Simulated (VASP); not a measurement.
A run of VASP 6.6.1 is set up as follows.

File INCAR:

```
SYSTEM = SnSe4
PREC     = Accurate       ! precision mode
ENCUT    = 600            ! plane-wave cutoff, eV
EDIFF    = 1E-6           ! SCF threshold, eV
ISMEAR   = 0              ! smearing method
SIGMA    = 0.1            ! smearing width, eV
LREAL    = .FALSE.        ! projectors in reciprocal space
LASPH    = .TRUE.         ! aspherical terms in the spheres
NELM     = 60             ! most SCF steps
ALGO     = Normal         ! electronic algorithm
ISIF     = 3              ! what is computed and relaxed
LWAVE    = .FALSE.        ! write WAVECAR
LCHARG   = .FALSE.        ! write CHGCAR
GGA      = PE             ! functional
IBRION   = 2              ! ionic algorithm
NSW      = 90             ! ionic steps
EDIFFG   = -0.04          ! ionic threshold
```

KPOINTS

```
Automatic mesh
0
G
  6 6 2
  0 0 0
```

POSCAR

```
SnSe4
1.0
    4.2300725300      0.0000000000      0.0000000000
   -2.1150362600      3.6633502700      0.0000000000
    0.0000000000      0.0000000000      8.8424360600
Sn Se
1 4
Direct
    0.0000000000      0.0000000000      0.0000000000
    0.0000000000      0.0000000000      0.5000000000
    0.0000000000      0.0000000000      0.2485884700
    0.0000000000      0.0000000000      0.7514115300
    0.3333333300      0.6666666700      0.0000000000
```

Potentials or basis: VASP PAW PBE potentials, release 64 (Sn_d, Se).

Command:

```console
$ cat potpaw_PBE.64/Sn_d/POTCAR potpaw_PBE.64/Se/POTCAR > POTCAR
$ mpirun -np 1 vasp_std > vasp.out
```

Task: Estimate the relaxed volume.

Result: 40.46 Å³/atom.

Task: Estimate the space group after relaxing (to 0.1 Å).

Result: P-6m2 (No. 187).

Task: Predict the relaxed cell.

Result: a = 4.789 Å, b = 4.789 Å, c = 10.186 Å, α = 90.00°, β = 90.00°, γ = 120.00°.

Final structure:
```cif
data_structure
_symmetry_space_group_name_H-M 'P 1'
_symmetry_Int_Tables_number 1
_cell_length_a 4.7891
_cell_length_b 4.7891
_cell_length_c 10.1859
_cell_angle_alpha 90.000
_cell_angle_beta 90.000
_cell_angle_gamma 120.000
_cell_volume 202.32
loop_
_atom_site_label
_atom_site_type_symbol
_atom_site_fract_x
_atom_site_fract_y
_atom_site_fract_z
_atom_site_occupancy
Sn1 Sn 0.00000 0.00000 0.00000 1
Se1 Se 0.00000 0.00000 0.50000 1
Se2 Se 0.00000 0.00000 0.26913 1
Se3 Se 0.00000 0.00000 0.73087 1
Se4 Se 0.33333 0.66667 0.00000 1
```

Caveat: the volume moved by over 15 % at a fixed basis, so the end points are rough.

The PBE cell relaxation behind this (5 atoms in its input) took 4.5 min of wall time on one MPI rank of Intel Xeon 6975P-C (Granite Rapids). The host was shared with other jobs, which can slow a run.
